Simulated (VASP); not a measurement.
# Ni5C2 in VASP: settings compared

Aim: see how the results for Ni5C2 move with the level of theory and the settings. Levels: r2SCAN+rVV10, SCAN+rVV10. Tasks: single point.

All numbers are computed with VASP 6.6.1; they aren't measurements. Logs are shortened: lines on timing, memory, paths and dates and some standing lists are left out, and cuts for length are marked.

## (1) The cell of the first run

The cell holds a slab with vacuum, 7 atoms: a = 2.492 Å, b = 2.492 Å, c = 23.256 Å, α = 90.00°, β = 90.00°, γ = 120.00°.

## (2) Single point, r2SCAN+rVV10, collinear spin, ferromagnetic start

File INCAR:

```
SYSTEM = Ni5C2
PREC = Accurate
ENCUT = 520
EDIFF = 1E-6
ISMEAR = -1
SIGMA = 0.05
LREAL = .FALSE.
LASPH = .TRUE.
NELM = 150
ALGO = Normal
ISIF = 2
LWAVE = .FALSE.
LCHARG = .FALSE.
ISPIN = 2
MAGMOM = 1 1 1 1 1 0 0
LORBIT = 11
LMAXMIX = 4
METAGGA = R2SCAN
LMIXTAU = .TRUE.
LUSE_VDW = .TRUE.
IVDW_NL = 2
BPARAM = 11.95
CPARAM = 0.0093
NBANDS = 42
```

File KPOINTS:

```
Automatic mesh
0
G
  12 12 1
  0 0 0
```

File POSCAR:

```
Ni5C2
1.0
    2.4920000000      0.0000000000      0.0000000000
   -1.2460000000      2.1581353062      0.0000000000
    0.0000000000      0.0000000000     23.2560000000
Ni C
5 2
Direct
    0.0000000000      0.0000000000      0.2794977640
    0.3333333333      0.6666666667      0.3669590643
    0.6666666667      0.3333333333      0.4544203646
    0.0000000000      0.0000000000      0.5418816649
    0.3333333333      0.6666666667      0.6293429653
    0.3333333333      0.6666666667      0.7205022360
    0.6666666667      0.3333333333      0.7205022360
```

Potentials or basis: VASP PAW PBE potentials, release 64 (Ni, C).

The run is started by

```console
$ cat potpaw_PBE.64/Ni/POTCAR potpaw_PBE.64/C/POTCAR > POTCAR
$ mpirun -np 1 vasp_std > vasp.out
```

OUTCAR:

```text
SYSTEM = Ni5C2
   PREC = Accurate
   ENCUT = 520
   EDIFF = 1E-6
   ISMEAR = -1
   LREAL = .FALSE.
   LASPH = .TRUE.
   NELM = 150
   ISIF = 2
   ISPIN = 2
   LORBIT = 11
   METAGGA = R2SCAN
   IVDW_NL = 2
   BPARAM = 11.95

 ion  position               nearest neighbor table
   1  0.000  0.000  0.279-   2 2.49   2 2.49   2 2.49
   2  0.333  0.667  0.367-   3 2.49   1 2.49   3 2.49   1 2.49   1 2.49   3 2.49
   3  0.667  0.333  0.454-   2 2.49   2 2.49   4 2.49   4 2.49   4 2.49   2 2.49
   4  0.000  0.000  0.542-   3 2.49   3 2.49   3 2.49   5 2.49   5 2.49   5 2.49
   5  0.333  0.667  0.629-   6 2.12   4 2.49   4 2.49   4 2.49   7 2.56   7 2.56   7 2.56
   6  0.333  0.667  0.721-   7 1.44   7 1.44   7 1.44   5 2.12
   7  0.667  0.333  0.721-   6 1.44   6 1.44   6 1.44   5 2.56   5 2.56   5 2.56

  LATTYP: Found a hexagonal cell.
 ALAT       =     2.4920000000
 C/A-ratio  =     9.3322632424

  Lattice vectors:

 A1 = (   2.4920000000,   0.0000000000,   0.0000000000)
 A2 = (  -1.2460000000,   2.1581353062,   0.0000000000)
 A3 = (   0.0000000000,   0.0000000000,  23.2560000000)

Analysis of symmetry for initial positions (statically):
=====================================================================
 Subroutine PRICEL returns:
 Original cell was already a primitive cell.

 Routine SETGRP: Setting up the symmetry group for a
 hexagonal supercell.

 Subroutine GETGRP returns: Found  6 space group operations
 (whereof  6 operations were pure point group operations)
 out of a pool of 24 trial point group operations.

The static configuration has the point symmetry C_3v.

Analysis of symmetry for dynamics (positions and initial velocities):
=====================================================================
 Subroutine PRICEL returns:
 Original cell was already a primitive cell.

 Routine SETGRP: Setting up the symmetry group for a
 hexagonal supercell.

 Subroutine GETGRP returns: Found  6 space group operations
 (whereof  6 operations were pure point group operations)
 out of a pool of 24 trial point group operations.

The dynamic configuration has the point symmetry C_3v.

Analysis of structural, dynamic, and magnetic symmetry:
=====================================================================
 Subroutine PRICEL returns:
 Original cell was already a primitive cell.

 Routine SETGRP: Setting up the symmetry group for a
 hexagonal supercell.

 Subroutine GETGRP returns: Found  6 space group operations
 (whereof  6 operations were pure point group operations)
[... 146 lines left out ...]
 number of electron      58.0000005 magnetization       3.7289268

 Free energy of the ion-electron system (eV)
  ---------------------------------------------------
  ext. energy  EPLUGINS =         0.00000000
  ---------------------------------------------------
  free energy    TOTEN  =       -76.69753907 eV

  energy without entropy =      -76.66447678  energy(sigma->0) =      -76.68100792

 E-fermi :   3.1254     XC(G=0):  -8.2805

 val. band max:        3.1226100717   @ k =   0.1667   0.1667   0.0000
 cond. band min:       3.1258623330   @ k =   0.0833  -0.0000   0.0000
 fundamental gap:      0.0032522614
 Fermi energy:         3.1253952553

 spin component 1

 k-point     1 :       0.0000    0.0000    0.0000
  band No.  band energies     occupation
      1     -18.7947      1.00000
      2      -7.1672      1.00000
      3      -5.8735      1.00000
      4      -4.8393      1.00000
      5      -3.4233      1.00000
      6      -2.4181      1.00000
[... 825 lines left out ...]
     40      11.4566      0.00000
     41      12.5638      0.00000
 Fermi energy:         3.1253952553

 spin component 2

 k-point     1 :       0.0000    0.0000    0.0000
  band No.  band energies     occupation
      1     -18.7847      1.00000
      2      -7.2226      1.00000
      3      -6.1209      1.00000
      4      -5.0609      1.00000
      5      -3.5305      1.00000
      6      -2.2151      1.00000
[... 825 lines left out ...]
     40      11.7302      0.00000
     41      13.0070      0.00000
 [bands above 41 left out]

------------------------ aborting loop because EDIFF is reached ----------------------------------------

  FORCE on cell =-STRESS in cart. coord.  units (eV):
  Direction    XX          YY          ZZ          XY          YZ          ZX
  --------------------------------------------------------------------------------------
  -------------------------------------------------------------------------------------
  Total       -3.3917947     -3.3917947     -2.5009801      0.0000000     -0.0000000      0.0000000
  in kB      -43.4488626    -43.4488626    -32.0375351      0.0000000     -0.0000000      0.0000000
  external PRESSURE =     -39.6450867 kB  Pullay stress =       0.0000000 kB

 VOLUME and BASIS-vectors are now :
 -----------------------------------------------------------------------------
  energy-cutoff  :      520.00
  volume of cell :      125.07
      direct lattice vectors                 reciprocal lattice vectors
     2.492000000  0.000000000  0.000000000     0.401284109  0.231681488  0.000000000
    -1.246000000  2.158135306  0.000000000     0.000000000  0.463362977  0.000000000
     0.000000000  0.000000000 23.256000000     0.000000000  0.000000000  0.042999656

 POSITION                                       TOTAL-FORCE (eV/Angst)
 -----------------------------------------------------------------------------------
      0.00000      0.00000      6.50000        -0.000000      0.000000      0.403889
     -0.00000      1.43876      8.53400        -0.000000     -0.000000     -0.162667
      1.24600      0.71938     10.56800         0.000000     -0.000000      0.001229
      0.00000      0.00000     12.60200         0.000000      0.000000      0.103836
     -0.00000      1.43876     14.63600         0.000000      0.000000     -0.370029
     -0.00000      1.43876     16.75600        -0.000000      0.000000      0.117119
      1.24600      0.71938     16.75600        -0.000000      0.000000     -0.093378
 -----------------------------------------------------------------------------------
    total drift:                                0.000002     -0.000002      0.003021

  FREE ENERGIE OF THE ION-ELECTRON SYSTEM (eV)
  ---------------------------------------------------
  free  energy   TOTEN  =       -76.6975390737 eV

  energy  without entropy=      -76.6644767758  energy(sigma->0) =      -76.68100792

 total charge

# of ion       s       p       d       tot
------------------------------------------
    1        0.506   0.400   8.292   9.198
    2        0.509   0.518   8.286   9.313
    3        0.512   0.514   8.321   9.347
    4        0.510   0.528   8.276   9.313
    5        0.482   0.491   8.391   9.364
    6        0.863   1.783   0.000   2.646
    7        0.868   1.736   0.000   2.604
--------------------------------------------------
tot          4.250   5.970  41.565  51.785

 magnetization (x)

# of ion       s       p       d       tot
------------------------------------------
    1       -0.005  -0.037   0.866   0.824
    2       -0.007  -0.045   0.892   0.841
    3       -0.012  -0.046   0.753   0.695
    4       -0.006  -0.038   0.879   0.835
    5       -0.010  -0.039   0.692   0.642
    6       -0.004  -0.036   0.000  -0.040
    7        0.005   0.042   0.000   0.047
--------------------------------------------------
tot         -0.039  -0.200   4.082   3.843
```

OSZICAR:

```text
N       E                     dE             d eps       ncg     rms          rms(c)
DAV:   1     0.437965121693E+03    0.43797E+03   -0.26406E+04  3192   0.164E+03
DAV:   2    -0.365907244634E+02   -0.47456E+03   -0.43964E+03  3278   0.361E+02
DAV:   3    -0.897243008519E+02   -0.53134E+02   -0.49838E+02  3638   0.148E+02
[... 13 lines left out ...]
DAV:  57    -0.766975347740E+02   -0.41429E-05   -0.62274E-07  2338   0.596E-03    0.829E-04
DAV:  58    -0.766975361000E+02   -0.13260E-05   -0.30566E-07  2176   0.417E-03    0.895E-04
DAV:  59    -0.766975375073E+02   -0.14073E-05   -0.27761E-07  2190   0.393E-03    0.868E-04
DAV:  60    -0.766975388082E+02   -0.13009E-05   -0.61759E-07  2300   0.576E-03    0.829E-04
DAV:  61    -0.766975390737E+02   -0.26555E-06   -0.19652E-07  2068   0.336E-03
   1 F= -.76697539E+02 E0= -.76681008E+02  d E =-.330623E-01  mag=     3.7289
```

stdout:

```text
POSCAR found type information on POSCAR NiC
 POSCAR found :  2 types and       7 ions
 scaLAPACK will be used
 -----------------------------------------------------------------------------
|                                                                             |
|                                                                             |
[... 26 lines left out ...]
Total rVV10 correction in eV:      1.5849062    64.1796315
Total rVV10 correction in eV:      1.4876615    64.1832464
Total rVV10 correction in eV:      1.5053274    64.1889985
Total rVV10 correction in eV:      1.5092869    64.1959857
Total rVV10 correction in eV:      1.5082571    64.1970648
Total rVV10 correction in eV:      1.5104342    64.1994447
[... 51 lines left out ...]
Total rVV10 correction in eV:      1.5315719    64.1796269
Total rVV10 correction in eV:      1.5315753    64.1796277
```

Wall time 48 min (1 thread of Intel Xeon Platinum 8488C (Sapphire Rapids), shared host); peak memory 0.7 GiB.

What came out:

| Quantity | Value |
| --- | --- |
| Free energy | -76.6975 eV |
| Largest force | 0.404 eV/Å |
| Net moment | 3.73 μB per cell |
| Site moments | Ni +0.82, +0.84, +0.69, +0.83, +0.64; C -0.04, +0.05 μB |
| Valence electrons inside the program's atomic spheres | Ni 9.20, 9.31, 9.35, 9.36 (each value once); C 2.65, 2.60 |

Forces in eV/Å, atoms in the order of the input:
```
Ni   0.000  0.000  0.404
Ni   0.000  0.000 -0.163
Ni   0.000  0.000  0.001
Ni   0.000  0.000  0.104
Ni   0.000  0.000 -0.370
C    0.000  0.000  0.117
C    0.000  0.000 -0.093
```

Levels at points of the mesh, in eV from the Fermi level:
Spin up:
| k point | band 27 | band 28 | band 29 | band 30 | band 31 | band 32 | band 33 | band 34 | band 35 | band 36 |
| --- | --- | --- | --- | --- | --- | --- | --- | --- | --- | --- |
| (0.00, 0.00, 0.00) | -1.76 | -1.45 | -1.45 | -1.30 | -1.30 | -1.15 | -1.15 | -0.41 | 2.33 | 3.91 |
| (0.50, 0.00, 0.00) | -0.92 | -0.91 | -0.87 | -0.34 | 0.72 | 1.65 | 2.23 | 2.46 | 3.20 | 5.89 |
Spin down:
| k point | band 24 | band 25 | band 26 | band 27 | band 28 | band 29 |
| --- | --- | --- | --- | --- | --- | --- |
| (0.00, 0.00, 0.00) | -0.94 | -0.94 | -0.82 | -0.82 | -0.66 | -0.65 |
| (0.50, 0.00, 0.00) | -0.17 | 0.22 | 0.29 | 0.37 | 0.51 | 0.61 |

Caveat: the PAW data sets were made with another functional, which shifts forces and pressure a little.

## (3) Single point, SCAN+rVV10, collinear spin, ferromagnetic start

Edit INCAR of step 2 so:

```diff
@@ -17,3 +17,3 @@
 LMAXMIX = 4
-METAGGA = R2SCAN
+METAGGA = SCAN
 LMIXTAU = .TRUE.
@@ -21,3 +21,3 @@
 IVDW_NL = 2
-BPARAM = 11.95
+BPARAM = 15.7
 CPARAM = 0.0093
```

KPOINTS is that of step 2.

POSCAR is that of step 2.

Potentials or basis: VASP PAW PBE potentials, release 64 (Ni, C).

The run is started by

```console
$ cat potpaw_PBE.64/Ni/POTCAR potpaw_PBE.64/C/POTCAR > POTCAR
$ mpirun -np 1 vasp_std > vasp.out
```

Run time: 57 min. Hardware: 1 thread of Intel Xeon Platinum 8488C (Sapphire Rapids), shared host; peak memory 0.69 GiB.

Results (log left out):

* Free energy: -98.4712 eV
* Largest force: 0.472 eV/Å
* Net moment: 3.80 μB per cell
* Site moments: Ni +0.79, +0.94, +0.61, +0.95, +0.62; C -0.08, +0.09 μB
* Valence electrons inside the program's atomic spheres: Ni 9.20, 9.29, 9.36, 9.28, 9.37; C 2.64, 2.60

Forces on the atoms (eV/Å):
```
Ni   0.000  0.000  0.472
Ni   0.000  0.000 -0.074
Ni   0.000  0.000 -0.086
Ni   0.000  0.000  0.128
Ni   0.000  0.000 -0.387
C    0.000  0.000  0.058
C    0.000  0.000 -0.111
```

Levels at points of the mesh, in eV from the Fermi level:
Spin up:
```
           k point  band 27  band 28  band 29  band 30  band 31  band 32  band 33  band 34  band 35  band 36
(0.00, 0.00, 0.00)    -1.99    -1.50    -1.50    -1.32    -1.32    -1.18    -1.18    -0.58     2.19     3.81
(0.50, 0.00, 0.00)    -0.95    -0.88    -0.78    -0.43     0.60     1.50     2.03     2.26     3.05     5.69
```
Spin down:
```
           k point  band 24  band 25  band 26  band 27  band 28  band 29
(0.00, 0.00, 0.00)    -1.08    -1.08    -0.97    -0.97    -0.85    -0.85
(0.50, 0.00, 0.00)    -0.34     0.23     0.30     0.45     0.56     0.69
```

Caveat: the PAW data sets were made with another functional, which shifts forces and pressure a little.
